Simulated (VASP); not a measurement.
# BAs: single point with HSE06

The system is BAs.

```
CELL_PARAMETERS angstrom
0.00000 2.38850 2.38850
2.38850 0.00000 2.38850
2.38850 2.38850 0.00000
ATOMIC_POSITIONS crystal
As 0.75000 0.75000 0.75000
B 0.00000 0.00000 0.00000
```

```json
{
  "Program": "VASP 6.6.1",
  "Task": "single point",
  "Functional": "HSE06",
  "Potentials or basis": "VASP PAW PBE potentials, release 64 (As, B)",
  "Cutoff": "520 eV",
  "k mesh": "4 × 4 × 4",
  "Occupations": "fermi-dirac, width 0.05 eV",
  "Spin": "non-collinear spin, zero start, spin-orbit coupling",
  "Starting moments": "[[0.0, 0.0, 0.0], [0.0, 0.0, 0.0]] μB"
}
```

| Quantity | Value |
| --- | --- |
| Pressure | 0.0 GPa |
| Net moment | 0.00 μB per cell |
| Valence electrons inside the program's atomic spheres | As 2.99; B 1.83 |

Moments on the atoms (μB; x, y, z):
```
As  0.00 0.00 0.00
B   0.00 0.00 0.00
```

It took 11 min on 1 thread of Intel(R) Xeon(R) Platinum 8259CL CPU @ 2.50GHz (Skylake/Cascade Lake), with other jobs on the host, peak memory 0.33 GiB.

Caveat: the k points lie up to 0.57 Å⁻¹ apart; the PAW data sets were made with another functional, which shifts forces and pressure a little.
